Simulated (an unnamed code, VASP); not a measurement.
# One calculation of SrTe, two programs

Contents of INCAR:

```
PREC = Accurate
ENCUT = 500
EDIFF = 1E-6
ISMEAR = -1
SIGMA = 0.1
LREAL = False
LASPH = True
NELM = 120
ALGO = Normal
ISIF = 2
LWAVE = False
LCHARG = False
GGA = PE
NBANDS = 15
GGA_COMPAT = False
```

The input KPOINTS:

```
Automatic mesh
0
Gamma
  7 7 7
```

Contents of POSCAR:

```
SrTe
1.0
    0.0000000000      3.3919540000      3.3919540000
    3.3919540000      0.0000000000      3.3919540000
    3.3919540000      3.3919540000      0.0000000000
Sr Te
1 1
Direct
    0.0000000000      0.0000000000      0.0000000000
    0.5000000000      0.5000000000      0.5000000000
```

Input for the unnamed code:

```yaml
crystal:
  lattice:
    - [0.0, 3.391954, 3.391954]
    - [3.391954, 0.0, 3.391954]
    - [3.391954, 3.391954, 0.0]
  atoms:
    - { symbol: Sr, position: [0.0, 0.0, 0.0] }
    - { symbol: Te, position: [0.5, 0.5, 0.5] }
  symmetry: { tolerance: 0.0003 }
kpoints:
  mp_grid: { grid: [7, 7, 7], shift: [0, 0, 0] }
  band_path:
    path:
      - [0.0, 0.0, 0.0]
      - [0.5, 0.0, 0.5]
      - [0.625, 0.25, 0.625]
      - [0.375, 0.375, 0.75]
      - [0.0, 0.0, 0.0]
      - [0.5, 0.5, 0.5]
      - [0.5, 0.25, 0.75]
      - [0.5, 0.0, 0.5]
    npoints: 8
magnetization:
  spin_polarized: false
scf:
  occupations: { method: fermi_dirac }
  lower_state_search: "off"
  max_iter: 200
hamiltonian:
  pseudopotentials: { kind: paw }
  xc: pbe
basis:
  ecutwfc: 420
  fft_grid_basis: typed
output:
  forces: true
  stress: true
  eigenvalues: true
  bader: true
  populations: true
  elf: true
  write_potential: true
  volumetric_format: npy
  dos:
    e_range: [-12, 8]
    de: 0.05
    projected: { site_lists: { Sr: [Sr], Te: [Te] } }
checkpoint:
  read: saved_state
```

Alike in both runs: task single point; functional PBE; k mesh 7 × 7 × 7; no spin polarisation.

```csv
,VASP,unnamed code
version,VASP 6.6.1,unnamed code
potentials or method,"VASP PAW PBE potentials, release 64 (Sr_sv, Te), cutoff 500 eV",PAW plane waves
occupations,"fermi-dirac, width 0.1 eV",fermi-dirac
valence electrons in the cell,16,26
```

VASP gave:

| Item | Value |
| --- | --- |
| pressure (GPa) | -0.8 |

Q: Estimate the unnamed code's values.

A: Pressure (GPa): -0.9.

VASP's potentials hold 16 valence electrons a cell and the unnamed code's 26, so a difference there can come from the potentials and not from the codes.

Spin-orbit coupling is off throughout.
